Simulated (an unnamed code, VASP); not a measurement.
## Mo: VASP beside the unnamed code

```
CELL_PARAMETERS angstrom
4.42551 0.00000 0.00000
-2.21275 3.83260 0.00000
0.00000 0.00000 25.84024
ATOMIC_POSITIONS crystal
Mo 0.66667 0.33333 0.29025
Mo 0.33333 0.66667 0.32520
Mo 0.00000 0.00000 0.36016
Mo 0.66667 0.33333 0.39512
Mo 0.33333 0.66667 0.43008
Mo 0.00000 0.00000 0.46504
Mo 0.66667 0.33333 0.50000
Mo 0.33333 0.66667 0.53496
Mo 0.00000 0.00000 0.56992
Mo 0.66667 0.33333 0.60488
Mo 0.33333 0.66667 0.63984
Mo 0.00000 0.00000 0.67480
Mo 0.66667 0.33333 0.70975
```

Alike in both runs: task single point; functional PBEsol; k mesh 9 × 9 × 1; occupations gaussian, width 0.1 eV; no spin polarisation.

|  | VASP | unnamed code |
| --- | --- | --- |
| version | VASP 6.6.1 | unnamed code |
| potentials or method | VASP PAW PBE potentials, release 64 (Mo_sv) | scalar-relativistic, plane waves, PAW |
| plane-wave cutoff (eV) | 520 | 420 |
| valence electrons in the cell | 182 | 182 |

|  | VASP | unnamed code | unnamed code less VASP |
| --- | --- | --- | --- |
| gap on the k mesh at the Fermi level (eV) | none | none | - |
| rms of the force components (eV/Å) | 0.610 | 0.612 | +0.0020 |

VASP's potentials were made for PBE, not for PBEsol. Atom by atom the forces differ by 0.007 eV/Å (rms over components). A gap of «none» marks a metal or a gap that the smearing closes. The functional is the same, so the differences come from potentials, cutoffs and numerics.

How long it took:

|  | VASP | unnamed code |
| --- | --- | --- |
| wall time | not given | 32 s |
| run on | 1 core | 2 threads |
| processor | Intel Xeon 8259CL | Arm Neoverse V2 |
| launch command | `mpirun -np 1 vasp_std > vasp.out` | `dft run input.yaml --threads 2 --pin off --max-ram 5120MiB --backend cpu --events-out ev --progress --plain --runs-dir out` |

Each time is that of a single run on a shared host, so it is rough. A run may also have computed things that aren't shown. The unnamed code was a development build.
